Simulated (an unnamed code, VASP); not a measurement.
**GaP: VASP beside the unnamed code**

File INCAR:

```
SYSTEM = GaP
PREC     = Accurate       ! precision mode
ENCUT    = 400            ! plane-wave cutoff, eV
EDIFF    = 1E-6           ! SCF threshold, eV
ISMEAR   = 0              ! smearing method
SIGMA    = 0.05           ! smearing width, eV
LREAL    = .FALSE.        ! projectors in reciprocal space
LASPH    = .TRUE.         ! aspherical terms in the spheres
NELM     = 120            ! most SCF steps
ALGO     = Normal         ! electronic algorithm
ISIF     = 2              ! what is computed and relaxed
LWAVE    = .FALSE.        ! write WAVECAR
LCHARG   = .TRUE.         ! write CHGCAR
LDIPOL   = .TRUE.       
IDIPOL   = 3            
DIPOL    = 0.5 0.5 0.381
GGA      = PE             ! functional
IVDW     = 12             ! dispersion correction
LELF     = .TRUE.         ! ELF
LVHAR    = .TRUE.       
LVACPOTAV= .TRUE.       
NBANDS   = 26             ! bands
GGA_COMPAT= .FALSE.      
NELMDL   = -8
```

KPOINTS

```
Automatic mesh
0
G
  9 9 1
  0 0 0
```

Contents of POSCAR:

```
GaP
1.0
    3.8812079030      0.0000000000      0.0000000000
   -1.9406039515      3.3612246414      0.0000000000
    0.0000000000      0.0000000000     18.2936108563
Ga P
2 2
Direct
    0.3333333333      0.6666666667      0.2676784516
    0.3333333333      0.6666666667      0.5167711793
    0.6666666667      0.3333333333      0.2459875218
    0.6666666667      0.3333333333      0.4950802496
```

Input for the unnamed code:

```yaml
crystal:
  lattice:
    - [3.881207903, 0.0, 0.0]
    - [-1.9406039515, 3.3612246414, 0.0]
    - [0.0, 0.0, 18.2936108563]
  atoms:
    - { symbol: Ga, position: [0.3333333333, 0.6666666667, 0.2676784516] }
    - { symbol: P, position: [0.6666666667, 0.3333333333, 0.2459875218] }
    - { symbol: Ga, position: [0.3333333333, 0.6666666667, 0.5167711793] }
    - { symbol: P, position: [0.6666666667, 0.3333333333, 0.4950802496] }
basis:
  ecutwfc: 420
kpoints:
  mp_grid: { grid: [9, 9, 1] }
hamiltonian:
  xc: pbe
  pseudopotentials: { kind: paw, paw: { folder: soft_1 } }
  dispersion: d3bj
scf:
  occupations: { method: gaussian, width: 0.05 }
output:
  forces: true
  eigenvalues: true
efield:
  axis: 3
  dipole_correction: true
  ramp_width: 0.04
```

Alike in both runs: task single point; functional PBE; dispersion D3(BJ); k mesh 9 × 9 × 1; occupations gaussian, width 0.05 eV; no spin polarisation.

```csv
,VASP,unnamed code
version,VASP 6.6.1,unnamed code
potentials or method,"VASP PAW PBE potentials, release 64 (Ga_d, P), cutoff 400 eV","scalar-relativistic, plane waves, PAW"
valence electrons in the cell,36,36
```

The unnamed code gave:

- gap on the k mesh at the Fermi level (eV): 0.90
- least direct gap on the mesh (eV): 1.20
- rms of the force components (eV/Å): 0.013

Problem. Which values does VASP return?

Solution. gap on the k mesh at the Fermi level (eV): 0.91; least direct gap on the mesh (eV): 1.20; rms of the force components (eV/Å): 0.014.

Run times:

|  | VASP | unnamed code |
| --- | --- | --- |
| wall time | not given | 15 s |
| run on | 1 core | 1 thread |
| processor | AMD EPYC 7R43 (Zen 3) | Arm Neoverse N1 |
| launch command | `mpirun -np 1 vasp_std > vasp.out` | `dft run input.yaml --threads 1 --pin off --max-ram 3072MiB --backend cpu --events-out ev --progress --plain --runs-dir out` |

Each time is that of a single run on a shared host, so it is rough. A time includes anything else that the run computed. The unnamed code was a development build.
